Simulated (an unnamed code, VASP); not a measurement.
**NiO: VASP beside the unnamed code**

```xyz
4
Lattice="0.0000 2.1338 -2.1338 0.0000 2.1338 2.1338 4.2676 0.0000 0.0000" Properties=species:S:1:pos:R:3 pbc="T T T"
Ni    0.0000    0.0000    0.0000
Ni    2.1338    2.1338    0.0000
O     2.1338    2.1338    2.1338
O     4.2676    4.2676    2.1338
```

Alike in both runs: task single point; functional PBE; k mesh 8 × 8 × 6; occupations gaussian, width 0.05 eV; collinear spin; Hubbard terms Ni d U = 6.2 eV.

|  | VASP | unnamed code |
| --- | --- | --- |
| version | VASP 6.6.1 | unnamed code |
| potentials or method | VASP PAW PBE potentials, release 64 (Ni_sv_GW, O) | scalar-relativistic, plane waves, PAW |
| plane-wave cutoff (eV) | 700 | 420 |
| valence electrons in the cell | 48 | 48 |

```tsv
	VASP	unnamed code	unnamed code less VASP
gap on the k mesh at the Fermi level (eV)	2.07	2.00	-0.066
least direct gap on the mesh (eV)	3.47	2.97	-0.506
pressure (GPa)	-2.2	0.2	+2.34
net moment per atom (μB)	0.00	0.00	0.000
size of the moment on the site where the two differ most (μB)	1.80	1.74	-0.061
```

Site moments also hang on the region over which each program counts them. The programs project onto different local orbitals, so the same U acts differently, and such runs can settle in different states. The unnamed code's warnings: stability check not made.

Cost of the runs:

|  | VASP | unnamed code |
| --- | --- | --- |
| wall time | not given | 2.9 s |
| run on | 1 core | 4 threads |
| processor | Intel Xeon Platinum 8175M (Skylake/Cascade Lake) | Arm Neoverse V1 |
| launch command | `mpirun -np 1 vasp_std > vasp.out` | `dft run input.yaml --threads 4 --pin off --max-ram 10240MiB --backend cpu --events-out ev --progress --plain --runs-dir out` |

Each run was timed once on a shared host, so it is rough. A run may also have computed things that aren't shown. The unnamed code was a development build.
